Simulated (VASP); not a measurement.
# SnSe2 (P1) in VASP: settings compared

SnSe2 is run at these levels: PBE, r2SCAN; tasks: single point.

Program: VASP 6.6.1. These are calculated values, not measurements. Logs are shortened: lines on timing, memory, paths and dates and some standing lists are left out, and cuts for length are marked.

### Step 1. The cell of the first run

The typed cell holds 3 atoms: a = 6.412 Å, b = 6.412 Å, c = 6.412 Å, α = 34.38°, β = 34.38°, γ = 34.38°.

### Step 2. Single point, PBE

INCAR reads:

```
PREC     = Accurate       # precision mode
ENCUT    = 520            # plane-wave cutoff, eV
EDIFF    = 1E-7           # SCF threshold, eV
ISMEAR   = -1             # smearing method
SIGMA    = 0.039          # smearing width, eV
LREAL    = F              # projectors in reciprocal space
LASPH    = T              # aspherical terms in the spheres
NELM     = 60             # most SCF steps
ALGO     = Normal         # electronic algorithm
ISIF     = 2              # what is computed and relaxed
LWAVE    = F              # write WAVECAR
LCHARG   = F              # write CHGCAR
GGA      = PE             # functional
NBANDS   = 20             # bands
```

KPOINTS reads:

```
Automatic mesh
0
Gamma
  4 4 4
```

POSCAR reads:

```
SnSe2
1.0
    1.8950116506      1.0940854866      6.0269119705
   -1.8950116506      1.0940854866      6.0269119705
    0.0000000000     -2.1881709732      6.0269119705
Sn Se
1 2
Direct
   -0.0008735247     -0.0048370887      0.0004593338
    0.4589314177      0.4444671267      0.3878605678
    0.2317024525      0.2067469331      0.2634931715
```

Potentials or basis: VASP PAW PBE potentials, release 64 (Sn_d, Se).

Started as:

```console
$ cat potpaw_PBE.64/Sn_d/POTCAR potpaw_PBE.64/Se/POTCAR > POTCAR
$ mpirun -np 1 vasp_std > vasp.out
```

OUTCAR:

```text
PREC = Accurate
   ENCUT = 520
   EDIFF = 1E-7
   ISMEAR = -1
   LREAL = F
   LASPH = T
   NELM = 60
   ISIF = 2
   GGA = PE

 ion  position               nearest neighbor table
   1  0.999  0.995  0.000-   3 2.74   2 2.76   2 2.79   3 2.82   3 2.87   2 2.94
   2  0.459  0.444  0.388-   1 2.76   1 2.79   1 2.94
   3  0.232  0.207  0.263-   1 2.74   1 2.82   1 2.87

  LATTYP: Found a trigonal (rhomboedric) cell.
 ALAT       =     6.4118452966
 COS(alpha) =     0.8253020962

  Lattice vectors:

 A1 = (   1.8950116506,   1.0940854866,   6.0269119705)
 A2 = (  -1.8950116506,   1.0940854866,   6.0269119705)
 A3 = (   0.0000000000,  -2.1881709732,   6.0269119705)

Analysis of symmetry for initial positions (statically):
=====================================================================
 Subroutine PRICEL returns:
 Original cell was already a primitive cell.

 Routine SETGRP: Setting up the symmetry group for a
 trigonal (rhombohedral) supercell.

 Subroutine GETGRP returns: Found  1 space group operations
 (whereof  1 operations were pure point group operations)
 out of a pool of 12 trial point group operations.

The static configuration has the point symmetry C_1 .

Analysis of symmetry for dynamics (positions and initial velocities):
=====================================================================
 Subroutine PRICEL returns:
 Original cell was already a primitive cell.

 Routine SETGRP: Setting up the symmetry group for a
 trigonal (rhombohedral) supercell.

 Subroutine GETGRP returns: Found  1 space group operations
 (whereof  1 operations were pure point group operations)
 out of a pool of 12 trial point group operations.

The dynamic configuration has the point symmetry C_1 .

 Subroutine INISYM returns: Found  1 space group operations
 (whereof  1 operations are pure point group operations),
 and found     1 'primitive' translations

----------------------------------------------------------------------------------------

                                     Primitive cell

  volume of cell :      74.9738

  direct lattice vectors                    reciprocal lattice vectors
     1.895011651  1.094085487  6.026911970     0.263850621  0.152334227  0.055307483
    -1.895011651  1.094085487  6.026911970    -0.263850621  0.152334227  0.055307483
     0.000000000 -2.188170973  6.026911970     0.000000000 -0.304668454  0.055307483

  length of vectors
     6.411845297  6.411845297  6.411845297     0.309647839  0.309647839  0.309647839

  position of ions in fractional coordinates (direct lattice)
     0.999126475  0.995162911  0.000459334
     0.458931418  0.444467127  0.387860568
     0.231702453  0.206746933  0.263493172

  ion indices of the primitive-cell ions
   primitive index   ion index
                 1           1
                 2           2
                 3           3

----------------------------------------------------------------------------------------

 KPOINTS: Automatic mesh

Automatic generation of k-mesh.
 Grid dimensions read from file:
 generate k-points for:    4    4    4

 Generating k-lattice:

  Cartesian coordinates                     Fractional coordinates (reciprocal lattice)
     0.065962655  0.038083557  0.013826871     0.250000000  0.000000000  0.000000000
    -0.065962655  0.038083557  0.013826871     0.000000000  0.250000000  0.000000000
     0.000000000 -0.076167113  0.013826871     0.000000000  0.000000000  0.250000000

  Length of vectors
     0.077411960  0.077411960  0.077411960

  Shift w.r.t. Gamma in fractional coordinates (k-lattice)
     0.000000000  0.000000000  0.000000000

 Subroutine IBZKPT returns following result:
 ===========================================

 Found     36 irreducible k-points:

 Following reciprocal coordinates:
            Coordinates               Weight
  0.000000  0.000000  0.000000      1.000000
  0.250000  0.000000  0.000000      2.000000
  0.000000  0.250000  0.000000      2.000000
  0.000000  0.000000  0.250000      2.000000
  0.500000  0.000000  0.000000      1.000000
  0.000000  0.500000  0.000000      1.000000
[... 16 lines left out ...]
  0.250000  0.250000  0.250000      2.000000
  0.500000  0.250000  0.250000      2.000000
 [... further k-points ...]
   k-points           NKPTS =     36   k-points in BZ     NKDIM =     36   number of bands    NBANDS=     20
   number of dos      NEDOS =    301   number of ions     NIONS =      3
   total plane-waves  NPLWV = 110592
   dimension x,y,z NGX =    48 NGY =   48 NGZ =   48
   dimension x,y,z NGXF=    96 NGYF=   96 NGZF=   96
   ions per type =               1   2
   NGX,Y,Z   is equivalent  to a cutoff of  12.45, 12.45, 12.45 a.u.
   NGXF,Y,Z  is equivalent  to a cutoff of  24.89, 24.89, 24.89 a.u.
 SYSTEM =  unknown system
   PREC   = accura    normal or accurate (medium, high low for compatibility)
   ISTART =      0    job   : 0-new  1-cont  2-samecut
   ICHARG =      2    charge: 1-file 2-atom 10-const
[... 41 lines left out ...]
   NGX = 23   NGY = 23   NGZ = 23

 number of electron      25.9999997 magnetization

 Free energy of the ion-electron system (eV)
  ---------------------------------------------------
  ext. energy  EPLUGINS =         0.00000000
  ---------------------------------------------------
  free energy    TOTEN  =       -11.02102395 eV

  energy without entropy =      -11.01187202  energy(sigma->0) =      -11.01644798

 E-fermi :   5.0793     XC(G=0):  -9.7843

 val. band max:        5.0680452616   @ k =   0.0000   0.2500   0.0000
 cond. band min:       5.1340295553   @ k =   0.2500   0.0000   0.0000
 fundamental gap:      0.0659842937
 Fermi energy:         5.0792525238

 k-point     1 :       0.0000    0.0000    0.0000
  band No.  band energies     occupation
      1     -16.6157      2.00000
      2     -16.6144      2.00000
      3     -16.5567      2.00000
      4     -16.5519      2.00000
      5     -16.5457      2.00000
      6      -9.1480      2.00000
[... 12 lines left out ...]
     19      13.3230      0.00000
     20      13.6185      0.00000

 k-point     2 :       0.2500    0.0000    0.0000
  band No.  band energies     occupation
      1     -16.6234      2.00000
      2     -16.5899      2.00000
      3     -16.5692      2.00000
      4     -16.5554      2.00000
      5     -16.5397      2.00000
      6      -8.5762      2.00000
[... 12 lines left out ...]
     19      12.7308      0.00000
     20      13.5272      0.00000

 k-point     3 :       0.0000    0.2500    0.0000
  band No.  band energies     occupation
      1     -16.6217      2.00000
      2     -16.5909      2.00000
      3     -16.5699      2.00000
      4     -16.5536      2.00000
      5     -16.5410      2.00000
      6      -8.5790      2.00000
[... 12 lines left out ...]
     19      12.7742      0.00000
     20      13.5836      0.00000

 k-point     4 :       0.0000    0.0000    0.2500
  band No.  band energies     occupation
      1     -16.6218      2.00000
      2     -16.5897      2.00000
      3     -16.5736      2.00000
      4     -16.5496      2.00000
      5     -16.5423      2.00000
      6      -8.6059      2.00000
[... 12 lines left out ...]
     19      12.7295      0.00000
     20      13.4419      0.00000

 k-point     5 :       0.5000    0.0000    0.0000
  band No.  band energies     occupation
      1     -16.6327      2.00000
      2     -16.5913      2.00000
      3     -16.5641      2.00000
      4     -16.5596      2.00000
      5     -16.5230      2.00000
      6      -7.7217      2.00000
[... 12 lines left out ...]
     19      13.5900      0.00000
     20      15.7621      0.00000
[... 353 lines left out ...]
      6      -7.5448      2.00000
[... 12 lines left out ...]
     19      12.2162      0.00000
     20      16.0354      0.00000

 k-point    22 :       0.0000    0.5000    0.5000
  band No.  band energies     occupation
      1     -16.6327      2.00000
      2     -16.5915      2.00000
      3     -16.5641      2.00000
      4     -16.5595      2.00000
      5     -16.5228      2.00000
      6      -7.5095      2.00000
[... 12 lines left out ...]
     19      12.1545      0.00000
     20      16.0020      0.00000

 k-point    23 :       0.2500    0.2500    0.2500
  band No.  band energies     occupation
      1     -16.6157      2.00000
      2     -16.6144      2.00000
      3     -16.5566      2.00000
      4     -16.5519      2.00000
      5     -16.5457      2.00000
      6      -8.9613      2.00000
[... 12 lines left out ...]
     19      13.5957      0.00000
     20      13.7925      0.00000

 k-point    24 :       0.5000    0.2500    0.2500
  band No.  band energies     occupation
      1     -16.6234      2.00000
      2     -16.5900      2.00000
      3     -16.5693      2.00000
      4     -16.5554      2.00000
      5     -16.5396      2.00000
      6      -8.3006      2.00000
[... 12 lines left out ...]
     19      12.8327      0.00000
     20      13.6982      0.00000

 [... further k-points ...]

------------------------ aborting loop because EDIFF is reached ----------------------------------------

  FORCE on cell =-STRESS in cart. coord.  units (eV):
  Direction    XX          YY          ZZ          XY          YZ          ZX
  --------------------------------------------------------------------------------------
  -------------------------------------------------------------------------------------
  Total        1.7912942      1.7006010     -0.9794423      0.0496101     -0.0288591     -0.1016340
  in kB       38.2796763     36.3415770    -20.9305287      1.0601594     -0.6167144     -2.1719018
  external PRESSURE =      17.8969082 kB  Pullay stress =       0.0000000 kB

 VOLUME and BASIS-vectors are now :
 -----------------------------------------------------------------------------
  energy-cutoff  :      520.00
  volume of cell :       74.97
      direct lattice vectors                 reciprocal lattice vectors
     1.895011651  1.094085487  6.026911970     0.263850621  0.152334227  0.055307483
    -1.895011651  1.094085487  6.026911970    -0.263850621  0.152334227  0.055307483
     0.000000000 -2.188170973  6.026911970     0.000000000 -0.304668454  0.055307483

 POSITION                                       TOTAL-FORCE (eV/Angst)
 -----------------------------------------------------------------------------------
      0.00751      2.18092     12.02217         0.103180      0.044926      0.035981
      0.02741      0.13969      7.78231        -0.080917     -0.123107     -0.344359
      0.04729     -0.09687      4.23055        -0.022263      0.078181      0.308378
 -----------------------------------------------------------------------------------
    total drift:                                0.000004      0.000006      0.000099

  FREE ENERGIE OF THE ION-ELECTRON SYSTEM (eV)
  ---------------------------------------------------
  free  energy   TOTEN  =       -11.0210239462 eV

  energy  without entropy=      -11.0118720197  energy(sigma->0) =      -11.01644798
```

It took 3.8 min on 1 thread of Intel Xeon 8259CL, shared host; peak memory 0.33 GiB.

What came out:

| Item | Value |
| --- | --- |
| Free energy | -11.0210 eV |
| Pressure | 1.8 GPa |
| Largest force | 0.375 eV/Å |
| Band gap on the k mesh | zero (bands 13 and 14 overlap by 0.38 eV) |

Forces in eV/Å, atoms in the order of the input:
```
Sn   0.103  0.045  0.036
Se  -0.081 -0.123 -0.344
Se  -0.022  0.078  0.308
```

Levels at points of the mesh, in eV from the Fermi level:
| k point | band 11 | band 12 | band 13 | band 14 | band 15 | band 16 |
| --- | --- | --- | --- | --- | --- | --- |
| (0.00, 0.00, 0.00) | -0.66 | -0.59 | -0.42 | -0.21 | 3.88 | 4.26 |
| (0.50, 0.00, 0.00) | -2.21 | -1.74 | -1.47 | 0.60 | 2.00 | 3.85 |
| (0.00, 0.50, 0.00) | -2.23 | -1.81 | -1.49 | 0.60 | 1.97 | 3.82 |
| (0.00, 0.00, 0.50) | -2.06 | -1.59 | -1.28 | 0.15 | 1.57 | 4.21 |
| (0.50, 0.50, 0.00) | -2.69 | -2.22 | -0.43 | 0.87 | 2.81 | 3.70 |
| (0.50, 0.00, 0.50) | -2.61 | -1.76 | -0.49 | 0.67 | 2.36 | 3.74 |
| (0.00, 0.50, 0.50) | -2.57 | -1.82 | -0.48 | 0.71 | 2.47 | 3.69 |
| (0.50, 0.50, 0.50) | -1.03 | -0.11 | 0.09 | 1.82 | 3.33 | 3.88 |

Caveat: the k points lie up to 0.49 Å⁻¹ apart; the atoms stand as in a frame of molecular dynamics; semilocal functionals underestimate gaps, and a narrow one can read as zero; spin-orbit coupling is left out, which moves the levels of the heavy elements.

### Step 3. Single point, PBE

INCAR reads:

```
SYSTEM = SnSe2
  PREC = Accurate
  ENCUT = 520
  EDIFF = 1E-7
  ISMEAR = -1
  SIGMA = 0.039
  LREAL = .FALSE.
  LASPH = .TRUE.
  NELM = 80
  ALGO = Normal
  ISIF = 2
  LWAVE = .FALSE.
  LCHARG = .TRUE.
  GGA = PE
  LELF = .TRUE.
  LVHAR = .TRUE.
  NBANDS = 20
```

KPOINTS reads:

```
Automatic mesh
0
G
  4 4 4
  0 0 0
```

POSCAR reads:

```
SnSe2
1.0
    1.8950116506      1.0940854866      6.0269119705
   -1.8950116506      1.0940854866      6.0269119705
    0.0000000000     -2.1881709732      6.0269119705
Sn Se
1 2
Direct
    0.0023814623     -0.0246410629      0.0117980242
    0.4661692630      0.4416786484      0.3739690518
    0.2294559654      0.2007062741      0.2788215686
```

Potentials or basis: VASP PAW PBE potentials, release 64 (Sn_d, Se).

Started as:

```console
$ cat potpaw_PBE.64/Sn_d/POTCAR potpaw_PBE.64/Se/POTCAR > POTCAR
$ mpirun -np 1 vasp_std > vasp.out
```

Wall time 4.4 min (1 thread of Intel Xeon 8259CL, shared host); peak memory 0.33 GiB.

The run converged. Its results:

```
Free energy            : -11.0267 eV
Pressure               : 3.3 GPa
Largest force          : 0.239 eV/Å
Band gap on the k mesh : zero (bands 13 and 14 overlap by 0.23 eV)
```

Forces in eV/Å, atoms in the order of the input:
```
Sn  -0.010  0.076  0.227
Se   0.003 -0.058 -0.090
Se   0.007 -0.018 -0.137
```

Stress tensor (GPa, compression positive):
```
 4.57 -0.02 -0.03
-0.02  4.29  0.65
-0.03  0.65  0.95
```

Levels at points of the mesh, in eV from the Fermi level:
```tsv
k point	band 9	band 10	band 11	band 12	band 13	band 14	band 15	band 16	band 17	band 18
(0.00, 0.00, 0.00)	-1.15	-0.97	-0.74	-0.66	-0.39	-0.10	3.69	4.24	4.26	7.35
(0.50, 0.00, 0.00)	-4.85	-3.81	-2.42	-1.67	-1.42	0.67	2.07	3.64	5.68	7.32
(0.00, 0.50, 0.00)	-4.84	-3.81	-2.43	-1.70	-1.42	0.68	2.09	3.66	5.66	7.33
(0.00, 0.00, 0.50)	-4.99	-3.54	-2.33	-1.56	-1.01	0.09	1.50	4.14	5.29	7.14
(0.50, 0.50, 0.00)	-4.67	-3.68	-2.85	-2.17	-0.57	0.84	2.87	3.61	3.95	6.16
(0.50, 0.00, 0.50)	-5.08	-3.48	-2.70	-1.61	-0.63	0.63	2.44	3.70	4.33	6.27
(0.00, 0.50, 0.50)	-5.07	-3.48	-2.70	-1.63	-0.64	0.65	2.46	3.69	4.34	6.28
(0.50, 0.50, 0.50)	-3.22	-1.45	-1.13	-0.18	-0.03	1.60	3.26	3.87	3.93	5.99
```

Caveat: the k points lie up to 0.49 Å⁻¹ apart; the atoms stand as in a frame of molecular dynamics; semilocal functionals underestimate gaps, and a narrow one can read as zero; spin-orbit coupling is left out, which moves the levels of the heavy elements.

### Step 4. Single point, r2SCAN

POSCAR reads:

```
SnSe2
1.0
    1.8950116506      1.0940854866      6.0269119705
   -1.8950116506      1.0940854866      6.0269119705
    0.0000000000     -2.1881709732      6.0269119705
Sn Se
1 2
Direct
   -0.0058310348      0.0152875689     -0.0112695688
    0.4577585742      0.3939726866      0.4347625586
    0.2175577990      0.2495982353      0.2487294840
```

INCAR.step1 reads:

```
SYSTEM = SnSe2
  ALGO = Normal
  EDIFF = 1E-4
  ENCUT = 520
  GGA = PE
  ISMEAR = -1
  LASPH = .TRUE.
  LCHARG = .FALSE.
  LREAL = .FALSE.
  LWAVE = .TRUE.
  NBANDS = 20
  NELM = 60
  PREC = Accurate
  SIGMA = 0.086
```

INCAR.step2 reads:

```
SYSTEM = SnSe2
  ALGO = Normal
  EDIFF = 1E-7
  ENCUT = 520
  ISIF = 2
  ISMEAR = -1
  ISTART = 1
  LASPH = .TRUE.
  LCHARG = .TRUE.
  LELF = .TRUE.
  LMIXTAU = .TRUE.
  LREAL = .FALSE.
  LVHAR = .TRUE.
  LWAVE = .FALSE.
  METAGGA = R2SCAN
  NBANDS = 20
  NELM = 60
  PREC = Accurate
  SIGMA = 0.086
```

KPOINTS reads:

```
k-points
0
G
  4 4 4
  0 0 0
```

Started as:

```console
$ cat potpaw_PBE.64/Sn_d/POTCAR potpaw_PBE.64/Se/POTCAR > POTCAR
$ cp INCAR.step1 INCAR
$ mpirun -np 1 vasp_std > vasp.out
$ cp INCAR.step2 INCAR
$ mpirun -np 1 vasp_std > vasp.out
```

Wall time 17 min (1 thread of Intel Xeon 8259CL, shared host); peak memory 0.37 GiB.

It converged, with:

- Free energy: -53.6678 eV
- Pressure: 1.6 GPa
- Largest force: 0.359 eV/Å
- Band gap on the k mesh: zero (bands 13 and 14 overlap by 0.14 eV)

Forces in eV/Å, atoms in the order of the input:
```
Sn   0.257 -0.237  0.081
Se  -0.124  0.055 -0.234
Se  -0.133  0.182  0.153
```

Stress tensor (GPa, compression positive):
```
 2.23  0.45  0.89
 0.45  2.53 -0.22
 0.89 -0.22 -0.11
```

Levels at points of the mesh, in eV from the Fermi level:
| k point | band 11 | band 12 | band 13 | band 14 | band 15 | band 16 |
| --- | --- | --- | --- | --- | --- | --- |
| (0.00, 0.00, 0.00) | -0.83 | -0.71 | -0.48 | -0.10 | 3.94 | 4.42 |
| (0.50, 0.00, 0.00) | -2.51 | -1.87 | -1.59 | 0.64 | 2.31 | 4.33 |
| (0.00, 0.50, 0.00) | -2.60 | -1.70 | -1.16 | 0.21 | 1.83 | 4.28 |
| (0.00, 0.00, 0.50) | -2.49 | -1.63 | -1.41 | 0.50 | 2.18 | 4.21 |
| (0.50, 0.50, 0.00) | -2.93 | -1.89 | -0.73 | 0.82 | 2.90 | 4.12 |
| (0.50, 0.00, 0.50) | -3.07 | -2.09 | -0.76 | 0.87 | 2.89 | 3.91 |
| (0.00, 0.50, 0.50) | -2.97 | -1.58 | -0.72 | 0.65 | 2.61 | 4.31 |
| (0.50, 0.50, 0.50) | -1.27 | -0.27 | -0.19 | 1.72 | 3.74 | 3.96 |

Caveat: the k points lie up to 0.49 Å⁻¹ apart; the atoms stand as in a frame of molecular dynamics; semilocal functionals underestimate gaps, and a narrow one can read as zero; the PAW data sets were made with another functional, which shifts forces and pressure a little; spin-orbit coupling is left out, which moves the levels of the heavy elements.

### Step 5. The runs side by side

```csv
level,cell,smearing,gap on the mesh (eV),pressure (GPa),largest force (eV/Å)
PBE,"as given, atomic positions A",fermi-dirac 0.039 eV,none,1.8,0.37
PBE,"as given, atomic positions B",fermi-dirac 0.039 eV,none,3.3,0.24
r2SCAN,"as given, atomic positions C",fermi-dirac 0.086 eV,none,1.6,0.36
```

Alike in all rows: task single point; potentials or basis VASP PAW PBE potentials, release 64 (Sn_d, Se); no spin polarisation; k mesh 4 × 4 × 4; cutoff (eV) 520.

Caveats: all runs use coarse meshes; the atoms stand as in a frame of molecular dynamics; semilocal functionals underestimate gaps, and a narrow one can read as zero; spin-orbit coupling is left out, which moves the levels of the heavy elements; the PAW data sets were made with another functional, which shifts forces and pressure a little (at least some runs).

Absolute energies hang on the potentials; compare differences alone.

The gap in the log of VASP goes by the Fermi energy; the results here count the filled bands.